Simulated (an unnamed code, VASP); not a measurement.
One calculation of Ta, two programs

```
CELL_PARAMETERS angstrom
-1.62349 1.62349 1.62349
1.62349 -1.62349 1.62349
1.62349 1.62349 -1.62349
ATOMIC_POSITIONS crystal
Ta 0.00000 0.00000 0.00000
```

Alike in both runs: functional LDA; k mesh 8 × 8 × 8; occupations gaussian, width 0.1 eV; no spin polarisation.

The unnamed code relaxed the structure, and its values are those at the end. VASP's run is a single point on that final structure, the one shown.

|  | VASP | unnamed code |
| --- | --- | --- |
| version | VASP 6.6.1 | unnamed code |
| potentials or method | VASP PAW LDA potentials, release 64 (Ta_pv) | scalar-relativistic, plane waves, PAW |
| plane-wave cutoff (eV) | 500 | 420 |
| valence electrons in the cell | 11 | 13 |

VASP gave:

| Quantity | Value |
| --- | --- |
| gap on the k mesh at the Fermi level (eV) | none |
| pressure (GPa) | 1.0 |

Problem. What did the unnamed code give for the same quantities?

Solution. gap on the k mesh at the Fermi level (eV): none; pressure (GPa): 0.0.

The unnamed code warns that its potentials were made for another functional, while VASP's fit it. LDA's correlation is that of Perdew and Zunger in VASP and of Perdew and Wang (1992) in the unnamed code. A gap of «none» marks a metal or a gap that the smearing closes. VASP's potentials hold 11 valence electrons a cell and the unnamed code's 13, so a difference there can come from the potentials and not from the codes.

Spin-orbit coupling is off throughout.

Time and hardware:

|  | unnamed code | VASP |
| --- | --- | --- |
| wall time | 0.81 s | not given |
| run on | 4 threads | 1 core |
| processor | Arm Neoverse V2 | Intel Xeon Platinum 8375C (Ice Lake) |
| launch command | `dft run input.yaml --threads 4 --pin off --max-ram 10240MiB --backend cpu --events-out ev --progress --plain --runs-dir out` | `mpirun -np 1 vasp_std > vasp.out` |

Each time is that of a single run on a shared host, so it is rough. The unnamed code's time covers its whole relaxation, of 5 steps. The unnamed code was a development build. These times show the scale of the cost.
